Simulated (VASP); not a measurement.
# ZnCdSe2 (P1) in VASP: further runs, part 2 of 2

VASP 6.6.1.

## 3. Single point, PBEsol+D3(BJ)

The input, INCAR:

```
SYSTEM = ZnCdSe2
PREC = Accurate
ENCUT = 400
EDIFF = 1E-6
ISMEAR = -1
SIGMA = 0.05
LREAL = .False.
LASPH = .True.
NELM = 120
ALGO = Normal
ISIF = 2
LWAVE = .False.
LCHARG = .False.
GGA = PS
IVDW = 12
NBANDS = 46
GGA_COMPAT = .False.
```

The input, KPOINTS:

```
Automatic mesh
0
Gamma
  1 1 1
  0.5 0.5 0.5
```

The input, POSCAR:

```
ZnCdSe2
1.0
    0.0000000000      0.0000000000      6.5320160000
    3.9766080000      0.0000000000      0.0000000000
    0.0000000000      7.3811720000      0.0000000000
Zn Cd Se
2 2 4
Direct
    0.9825200000      0.9858100000      0.3143400000
    0.5004540000      0.5010240000      0.1516210000
    0.9975210000      0.5049770000      0.7852640000
    0.5036180000      0.9891790000      0.6240980000
    0.3703450000      0.9755700000      0.2960210000
    0.3733940000      0.5160610000      0.7988860000
    0.8549430000      0.4956670000      0.1571790000
    0.8729430000      0.9918600000      0.6211910000
```

Potentials or basis: VASP PAW PBE potentials, release 64 (Zn, Cd, Se).

Started as:

```
cat potpaw_PBE.64/Zn/POTCAR potpaw_PBE.64/Cd/POTCAR potpaw_PBE.64/Se/POTCAR > POTCAR
mpirun -np 1 vasp_std > vasp.out
```

OUTCAR:

```text
SYSTEM = ZnCdSe2
   PREC = Accurate
   ENCUT = 400
   EDIFF = 1E-6
   ISMEAR = -1
   LREAL = .False.
   LASPH = .True.
   NELM = 120
   ISIF = 2
   GGA = PS
   IVDW = 12
 IVDW          = 12

 ion  position               nearest neighbor table
   1  0.983  0.986  0.314-   8 2.38   7 2.42   7 2.48   5 2.54
   2  0.500  0.501  0.152-   7 2.32   5 2.33   5 2.49   6 2.73
   3  0.998  0.505  0.785-   8 2.42   6 2.46   8 2.51   7 2.90
   4  0.504  0.989  0.624-   8 2.41   6 2.43   5 2.57   6 2.60
   5  0.370  0.976  0.296-   2 2.33   2 2.49   1 2.54   4 2.57
   6  0.373  0.516  0.799-   4 2.43   3 2.46   4 2.60   2 2.73
   7  0.855  0.496  0.157-   2 2.32   1 2.42   1 2.48   3 2.90
   8  0.873  0.992  0.621-   1 2.38   4 2.41   3 2.42   3 2.51

  LATTYP: Found a simple orthorhombic cell.
 ALAT       =     3.9766080000
 B/A-ratio  =     1.6426099832
 C/A-ratio  =     1.8561477521

  Lattice vectors:

 A1 = (  -3.9766080000,   0.0000000000,   0.0000000000)
 A2 = (   0.0000000000,   0.0000000000,   6.5320160000)
 A3 = (   0.0000000000,   7.3811720000,   0.0000000000)

Analysis of symmetry for initial positions (statically):
=====================================================================
 Subroutine PRICEL returns:
 Original cell was already a primitive cell.

 Routine SETGRP: Setting up the symmetry group for a
 simple orthorhombic supercell.

 Subroutine GETGRP returns: Found  1 space group operations
 (whereof  1 operations were pure point group operations)
 out of a pool of  8 trial point group operations.

The static configuration has the point symmetry C_1 .

Analysis of symmetry for dynamics (positions and initial velocities):
=====================================================================
 Subroutine PRICEL returns:
 Original cell was already a primitive cell.

 Routine SETGRP: Setting up the symmetry group for a
 simple orthorhombic supercell.

 Subroutine GETGRP returns: Found  1 space group operations
[... 114 lines left out ...]
  Thomas-Fermi vector in A             =   2.317390
   LORBIT       =      0    0 simple, 1 ext, 2 COOP (PROOUT), +10 PAW based schemes
   GGA     = PS    functional components
   LHFCALC =     F    Hartree Fock is set to
   AEXX    =    0.0000 exact exchange contribution
   IVDW    =    12    specifies the selected vdW correction
   LEPSILON=     F    determine dielectric tensor
   LRPA    =     F    only Hartree local field effects (RPA)
 non-spin polarized calculation
  energy-cutoff  :      400.00
  volume of cell :      191.73
 maximum number of plane-waves:      3472
 NGX is ok and might be reduce to    48
   NGX = 21   NGY = 13   NGZ = 25

 number of electron      72.0000009 magnetization

 Free energy of the ion-electron system (eV)
  ---------------------------------------------------
  ext. energy  EPLUGINS =         0.00000000
  ---------------------------------------------------
  free energy    TOTEN  =       -28.04046619 eV

  energy without entropy =      -28.04046619  energy(sigma->0) =      -28.04046619

 E-fermi :   1.6301     XC(G=0):  -9.4694

 val. band max:        0.3804144479   @ k =   0.5000   0.5000   0.5000
 cond. band min:       4.1855582377   @ k =   0.5000   0.5000   0.5000
 fundamental gap:      3.8051437897
 Fermi energy:         1.6301407739

 k-point     1 :       0.5000    0.5000    0.5000
  band No.  band energies     occupation
      1     -11.5388      2.00000
      2     -10.8921      2.00000
      3     -10.6622      2.00000
      4     -10.5519      2.00000
      5      -6.7192      2.00000
      6      -6.6987      2.00000
[... 38 lines left out ...]
     45       9.2874      0.00000
     46       9.5428      0.00000

------------------------ aborting loop because EDIFF is reached ----------------------------------------

 Edisp (eV)   -2.44969

 E8    (eV) :    -1.5838

  FORCE on cell =-STRESS in cart. coord.  units (eV):
  Direction    XX          YY          ZZ          XY          YZ          ZX
  --------------------------------------------------------------------------------------
  -------------------------------------------------------------------------------------
  Total      -3.56086    -2.62470     8.29169    -0.98023     0.33391    -0.12392
  in kB     -29.75639   -21.93334    69.28962    -8.19134     2.79034    -1.03556
  external pressure =        5.87 kB  Pullay stress =        0.00 kB

 VOLUME and BASIS-vectors are now :
 -----------------------------------------------------------------------------
  energy-cutoff  :      400.00
  volume of cell :      191.73
      direct lattice vectors                 reciprocal lattice vectors
     0.000000000  0.000000000  6.532016000     0.000000000  0.000000000  0.153092093
     3.976608000  0.000000000  0.000000000     0.251470600  0.000000000  0.000000000
     0.000000000  7.381172000  0.000000000     0.000000000  0.135479840  0.000000000

 POSITION                                       TOTAL-FORCE (eV/Angst)
 -----------------------------------------------------------------------------------
      3.92018      2.32020      6.41784         0.122321     -1.069466      0.171205
      1.99238      1.11914      3.26897        -0.488300      0.034125     -0.769649
      2.00810      5.79617      6.51582        -0.547104      0.202792     -0.640592
      3.93358      4.60657      3.28964         0.752344      0.630219     -1.541994
      3.87946      2.18498      2.41910         0.476160      0.006604     -0.727231
      2.05217      5.89671      2.43902        -0.740749      1.350920      1.096984
      1.97107      1.16017      5.58450        -0.113105     -0.656094      1.087741
      3.94424      4.58512      5.70208         0.538433     -0.499099      1.323536
 -----------------------------------------------------------------------------------
    total drift:                               -0.002927     -0.001381     -0.000644

  FREE ENERGIE OF THE ION-ELECTRON SYSTEM (eV)
  ---------------------------------------------------
  free  energy   TOTEN  =       -30.4901567001 eV

  energy  without entropy=      -30.4901567001  energy(sigma->0) =      -30.49015670
```

Wall time 18 s (1 thread of Intel Xeon 8481C, shared host); peak memory 0.24 GiB.

What came out:

```
Free energy                : -30.4902 eV
Pressure                   : 0.6 GPa
Largest force              : 1.891 eV/Å
Dispersion energy per atom : -0.306 eV
```

Forces in eV/Å, atoms in the order of the input:
```
Zn   0.122 -1.069  0.171
Zn  -0.488  0.034 -0.770
Cd  -0.547  0.203 -0.641
Cd   0.752  0.630 -1.542
Se   0.476  0.007 -0.727
Se  -0.741  1.351  1.097
Se  -0.113 -0.656  1.088
Se   0.538 -0.499  1.324
```

Caveat: the k points lie up to 1.58 Å⁻¹ apart, too coarse for converged energies, forces and pressures; the PAW data sets were made with another functional, which shifts forces and pressure a little.
